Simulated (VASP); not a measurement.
# Sn (Immm) in VASP: single point with LDA

Aim: the single point of Sn with LDA.

Everything below comes from runs of VASP 6.6.1. Logs are shortened: lines on timing, memory, paths and dates and some standing lists are left out, and cuts for length are marked.

## Step 1: The cell of the first run

Symmetry: Immm, No. 71, orthorhombic system. The conventional cell has a = 3.382 Å, b = 3.909 Å, c = 4.216 Å, α = 90.00°, β = 90.00°, γ = 90.00°. Within 4.4 Å of Sn (site symmetry mmm) lie 14 Sn at 3.34 to 4.22 Å.

## Step 2: Single point, LDA

Input file INCAR:

```
  PREC = Accurate
  ENCUT = 500
  EDIFF = 1E-6
  ISMEAR = -1
  SIGMA = 0.08
  LREAL = F
  LASPH = T
  NELM = 120
  ALGO = Normal
  ISIF = 2
  LWAVE = F
  LCHARG = F
  GGA = CA
  ISYM = 0
  NBANDS = 13
  GGA_COMPAT = F
```

Input file KPOINTS:

```
Automatic mesh
0
Gamma
  13 13 13
```

Input file POSCAR:

```
Sn
1.0
   -1.6912200000      1.9546610000      2.1078700000
    1.6912200000     -1.9546610000      2.1078700000
    1.6912200000      1.9546610000     -2.1078700000
Sn
1
Direct
    0.0000000000      0.0000000000      0.0000000000
```

Potentials or basis: VASP PAW LDA potentials, release 64 (Sn_d).

On the command line:

```
$ cat potpaw_LDA.64/Sn_d/POTCAR > POTCAR
$ mpirun -np 1 vasp_std > vasp.out
```

OUTCAR:

```text
PREC = Accurate
   ENCUT = 500
   EDIFF = 1E-6
   ISMEAR = -1
   LREAL = F
   LASPH = T
   NELM = 120
   ISIF = 2
   GGA = CA
   ISYM = 0

 ion  position               nearest neighbor table
   1  0.000  0.000  0.000-

IMPORTANT INFORMATION: All symmetrisations will be switched off!
NOSYMM: (Re-)initialisation of all symmetry stuff for point group C_1.

----------------------------------------------------------------------------------------

                                     Primitive cell

  volume of cell :      27.8725

  direct lattice vectors                    reciprocal lattice vectors
    -1.691220000  1.954661000  2.107870000     0.000000000  0.255798832  0.237206279
     1.691220000 -1.954661000  2.107870000     0.295644564  0.000000000  0.237206279
     1.691220000  1.954661000 -2.107870000     0.295644564  0.255798832  0.000000000

  length of vectors
     3.335272200  3.335272200  3.335272200     0.348855072  0.379041591  0.390945969

  position of ions in fractional coordinates (direct lattice)
     0.000000000  0.000000000  0.000000000

  ion indices of the primitive-cell ions
   primitive index   ion index
                 1           1

----------------------------------------------------------------------------------------

 KPOINTS: Automatic mesh

Automatic generation of k-mesh.
 Grid dimensions read from file:
 generate k-points for:   13   13   13

 Generating k-lattice:

  Cartesian coordinates                     Fractional coordinates (reciprocal lattice)
     0.000000000  0.019676833  0.018246637     0.076923077  0.000000000  0.000000000
     0.022741890  0.000000000  0.018246637     0.000000000  0.076923077  0.000000000
     0.022741890  0.019676833  0.000000000     0.000000000  0.000000000  0.076923077

  Length of vectors
     0.026835006  0.029157045  0.030072767

  Shift w.r.t. Gamma in fractional coordinates (k-lattice)
     0.000000000  0.000000000  0.000000000

 Subroutine IBZKPT returns following result:
 ===========================================

 Found   1099 irreducible k-points:

 Following reciprocal coordinates:
            Coordinates               Weight
  0.000000  0.000000  0.000000      1.000000
  0.076923  0.000000  0.000000      2.000000
  0.000000 -0.076923  0.076923      2.000000
  0.153846  0.000000  0.000000      2.000000
  0.000000 -0.153846  0.153846      2.000000
  0.230769 -0.000000  0.000000      2.000000
[... 16 lines left out ...]
  0.076923  0.153846 -0.230769      2.000000
  0.230769  0.076923 -0.000000      2.000000
 [... further k-points ...]
   k-points           NKPTS =   1099   k-points in BZ     NKDIM =   1099   number of bands    NBANDS=     13
   number of dos      NEDOS =    301   number of ions     NIONS =      1
   total plane-waves  NPLWV =  13824
   dimension x,y,z NGX =    24 NGY =   24 NGZ =   24
   dimension x,y,z NGXF=    48 NGYF=   48 NGZF=   48
   ions per type =               1
   NGX,Y,Z   is equivalent  to a cutoff of  11.96, 11.96, 11.96 a.u.
   NGXF,Y,Z  is equivalent  to a cutoff of  23.93, 23.93, 23.93 a.u.
 SYSTEM =  unknown system
   PREC   = accura    normal or accurate (medium, high low for compatibility)
   ISTART =      0    job   : 0-new  1-cont  2-samecut
   ICHARG =      2    charge: 1-file 2-atom 10-const
   ISPIN  =      1    spin polarized calculation?
   LNONCOLLINEAR =      F non collinear calculations
   LSORBIT =      F    spin-orbit coupling
   LASPH  =      T    aspherical Exc in radial PAW
   ENCUT  =  500.0 eV  36.75 Ry    6.06 a.u.   6.08  6.08  6.08*2*pi/ulx,y,z
   NELM   =    120;   NELMIN=  2; NELMDL= -5     # of ELM steps
   EDIFF  = 0.1E-05   stopping-criterion for ELM
   LREAL  =      F    real-space projection
   EDIFFG = 0.1E-04   stopping-criterion for IOM
   NSW    =      0    number of steps for IOM
   IBRION =     -1    ionic relax: 0-MD 1-quasi-New 2-CG
   NFREE  =      0    steps in history (QN), initial steepest desc. (CG)
   ISIF   =      2    stress and relaxation
   ISYM   =      0    0-nonsym 1-usesym 2-fastsym
   POTIM  = 0.5000    time-step for ionic-motion
   TEBEG  =    0.0;   TEEND  =   0.0 temperature during run
   PSTRESS=    0.0 pullay stress
   NELECT =      14.0000    total number of electrons
   NUPDOWN=      -1.0000    fix difference up-down
   EMIN   =  10.00;   EMAX   =-10.00  energy-range for DOS
   EFERMI =   0.00;   METHOD = LEGACY
   ISMEAR =    -1;   SIGMA  =   0.08  broadening in eV -4-tet -1-fermi 0-gaus
   EFERMI_NEDOS =   21; number of points for ismear=-14 and -15
   IALGO  =     38    algorithm
   IMIX   =      4    mixing-type and parameters
     AMIX     =   0.40;   BMIX     =  1.00
     AMIX_MAG =   1.60;   BMIX_MAG =  1.00
  volume/ion in A,a.u.               =      27.87       188.09
  Fermi-wavevector in a.u.,A,eV,Ry     =   1.301345  2.459185 23.041444  1.693498
  Thomas-Fermi vector in A             =   2.432485
   LORBIT       =      0    0 simple, 1 ext, 2 COOP (PROOUT), +10 PAW based schemes
   GGA     = CA    functional components
   LHFCALC =     F    Hartree Fock is set to
   AEXX    =    0.0000 exact exchange contribution
   IVDW    =     0    specifies the selected vdW correction
   LEPSILON=     F    determine dielectric tensor
   LRPA    =     F    only Hartree local field effects (RPA)
 non-spin polarized calculation
  energy-cutoff  :      500.00
  volume of cell :       27.87
 maximum number of plane-waves:       723
   NGX = 13   NGY = 13   NGZ = 13

 number of electron      14.0000004 magnetization

 Free energy of the ion-electron system (eV)
  ---------------------------------------------------
  ext. energy  EPLUGINS =         0.00000000
  ---------------------------------------------------
  free energy    TOTEN  =        -4.42306310 eV

  energy without entropy =       -4.41084070  energy(sigma->0) =       -4.41695190

 E-fermi :   7.5491     XC(G=0): -10.4787

 val. band max:        7.5424005905   @ k =  -0.3077  -0.0000   0.0769
 cond. band min:       7.5508862772   @ k =  -0.4615   0.2308  -0.3846
 fundamental gap:      0.0084856867
 Fermi energy:         7.5491023966

 k-point     1 :       0.0000    0.0000    0.0000
  band No.  band energies     occupation
      1     -13.9475      2.00000
      2     -13.8896      2.00000
      3     -13.8749      2.00000
      4     -13.8641      2.00000
      5     -13.7715      2.00000
      6      -3.4301      2.00000
      7      14.1475      0.00000
      8      14.2916      0.00000
      9      16.2015      0.00000
     10      17.9867      0.00000
     11      19.0794      0.00000
     12      19.3601      0.00000
     13      20.5179      0.00000

 k-point     2 :       0.0769    0.0000    0.0000
  band No.  band energies     occupation
      1     -13.9420      2.00000
      2     -13.8871      2.00000
      3     -13.8701      2.00000
      4     -13.8664      2.00000
      5     -13.7737      2.00000
      6      -3.3194      2.00000
      7      12.9202      0.00000
      8      14.2794      0.00000
      9      15.8665      0.00000
     10      18.4527      0.00000
     11      18.8321      0.00000
     12      19.8318      0.00000
     13      20.7088      0.00000

 k-point     3 :       0.0000   -0.0769    0.0769
  band No.  band energies     occupation
      1     -13.9420      2.00000
      2     -13.8871      2.00000
      3     -13.8701      2.00000
      4     -13.8664      2.00000
      5     -13.7737      2.00000
      6      -3.3194      2.00000
      7      12.9202      0.00000
      8      14.2794      0.00000
      9      15.8665      0.00000
     10      18.4527      0.00000
     11      18.8321      0.00000
     12      19.8318      0.00000
     13      20.7100      0.00000

 k-point     4 :       0.1538    0.0000    0.0000
  band No.  band energies     occupation
      1     -13.9273      2.00000
      2     -13.8883      2.00000
      3     -13.8725      2.00000
      4     -13.8485      2.00000
      5     -13.7795      2.00000
      6      -2.9875      2.00000
      7      10.6918      0.00000
      8      14.4231      0.00000
      9      15.1246      0.00000
     10      18.4380      0.00000
     11      18.7996      0.00000
     12      19.4092      0.00000
     13      19.8824      0.00000

 k-point     5 :       0.0000   -0.1538    0.1538
  band No.  band energies     occupation
      1     -13.9273      2.00000
      2     -13.8883      2.00000
      3     -13.8725      2.00000
      4     -13.8485      2.00000
      5     -13.7795      2.00000
      6      -2.9875      2.00000
      7      10.6918      0.00000
      8      14.4231      0.00000
      9      15.1246      0.00000
     10      18.4380      0.00000
     11      18.7996      0.00000
     12      19.4092      0.00000
     13      19.8824      0.00000

 k-point     6 :       0.2308   -0.0000    0.0000
  band No.  band energies     occupation
      1     -13.9091      2.00000
      2     -13.8931      2.00000
      3     -13.8791      2.00000
      4     -13.8146      2.00000
      5     -13.7874      2.00000
      6      -2.4367      2.00000
      7       8.4449      0.00003
      8      14.3226      0.00000
      9      14.5969      0.00000
     10      18.1175      0.00000
     11      18.6557      0.00000
     12      19.1916      0.00000
     13      19.4926      0.00000

 k-point     7 :       0.0000   -0.2308    0.2308
  band No.  band energies     occupation
      1     -13.9091      2.00000
      2     -13.8931      2.00000
      3     -13.8791      2.00000
      4     -13.8146      2.00000
      5     -13.7874      2.00000
      6      -2.4367      2.00000
      7       8.4449      0.00003
      8      14.3226      0.00000
      9      14.5969      0.00000
     10      18.1175      0.00000
     11      18.6557      0.00000
     12      19.1916      0.00000
     13      19.4926      0.00000
[... 193 lines left out ...]
 k-point    20 :       0.1538    0.0769    0.0000
  band No.  band energies     occupation
      1     -13.9179      2.00000
      2     -13.8896      2.00000
      3     -13.8704      2.00000
      4     -13.8293      2.00000
      5     -13.7865      2.00000
      6      -2.6504      2.00000
      7       9.7071      0.00000
      8      13.5195      0.00000
      9      14.4781      0.00000
     10      17.7977      0.00000
     11      19.0265      0.00000
     12      19.3481      0.00000
     13      21.2162      0.00000

 k-point    21 :      -0.2308    0.0000    0.0769
  band No.  band energies     occupation
      1     -13.9179      2.00000
      2     -13.8896      2.00000
      3     -13.8704      2.00000
      4     -13.8293      2.00000
      5     -13.7865      2.00000
      6      -2.6504      2.00000
      7       9.7071      0.00000
      8      13.5195      0.00000
      9      14.4781      0.00000
     10      17.7977      0.00000
     11      19.0265      0.00000
     12      19.3481      0.00000
     13      21.2162      0.00000

 k-point    22 :       0.0000   -0.2308    0.1538
  band No.  band energies     occupation
      1     -13.9179      2.00000
      2     -13.8896      2.00000
      3     -13.8704      2.00000
      4     -13.8293      2.00000
      5     -13.7865      2.00000
      6      -2.6504      2.00000
      7       9.7071      0.00000
      8      13.5195      0.00000
      9      14.4781      0.00000
     10      17.7977      0.00000
     11      19.0265      0.00000
     12      19.3481      0.00000
     13      21.2162      0.00000

 k-point    23 :       0.0769    0.1538   -0.2308
  band No.  band energies     occupation
      1     -13.9179      2.00000
      2     -13.8896      2.00000
      3     -13.8704      2.00000
      4     -13.8293      2.00000
      5     -13.7865      2.00000
      6      -2.6504      2.00000
      7       9.7071      0.00000
      8      13.5195      0.00000
      9      14.4781      0.00000
     10      17.7977      0.00000
     11      19.0265      0.00000
     12      19.3481      0.00000
     13      21.2162      0.00000

 k-point    24 :       0.2308    0.0769   -0.0000
  band No.  band energies     occupation
      1     -13.9026      2.00000
      2     -13.8949      2.00000
      3     -13.8734      2.00000
      4     -13.7969      2.00000
      5     -13.7925      2.00000
      6      -2.0012      2.00000
      7       7.5424      1.04186
      8      12.8693      0.00000
      9      14.4699      0.00000
     10      17.7601      0.00000
     11      18.6864      0.00000
     12      19.7098      0.00000
     13      20.7694      0.00000

 [... further k-points ...]
[... 5 lines left out ...]
  --------------------------------------------------------------------------------------
  -------------------------------------------------------------------------------------
  Total       -0.6357004     -0.6333470     -0.7635136      0.0000036      0.0000040      0.0000033
  in kB      -36.5416106    -36.4063354    -43.8886255      0.0002090      0.0002312      0.0001916
  external PRESSURE =     -38.9455239 kB  Pullay stress =       0.0000000 kB

 VOLUME and BASIS-vectors are now :
 -----------------------------------------------------------------------------
  energy-cutoff  :      500.00
  volume of cell :       27.87
      direct lattice vectors                 reciprocal lattice vectors
    -1.691220000  1.954661000  2.107870000     0.000000000  0.255798832  0.237206279
     1.691220000 -1.954661000  2.107870000     0.295644564  0.000000000  0.237206279
     1.691220000  1.954661000 -2.107870000     0.295644564  0.255798832  0.000000000

 POSITION                                       TOTAL-FORCE (eV/Angst)
 -----------------------------------------------------------------------------------
      0.00000      0.00000      0.00000         0.000004      0.000005      0.000002
 -----------------------------------------------------------------------------------
    total drift:                                0.000004      0.000005      0.000002

  FREE ENERGIE OF THE ION-ELECTRON SYSTEM (eV)
  ---------------------------------------------------
  free  energy   TOTEN  =        -4.4230630954 eV

  energy  without entropy=       -4.4108407025  energy(sigma->0) =       -4.41695190
```

Wall time 1.8 min (1 thread of Oxide Virtual Turin-like, shared host); peak memory 0.38 GiB.

What came out:

```
Free energy            : -4.4231 eV
Pressure               : -3.9 GPa
Band gap on the k mesh : zero (bands 7 and 8 overlap by 8.74 eV)
```

Caveat: the cell stands under tension; spin-orbit coupling is left out, which moves the levels of the heavy elements.
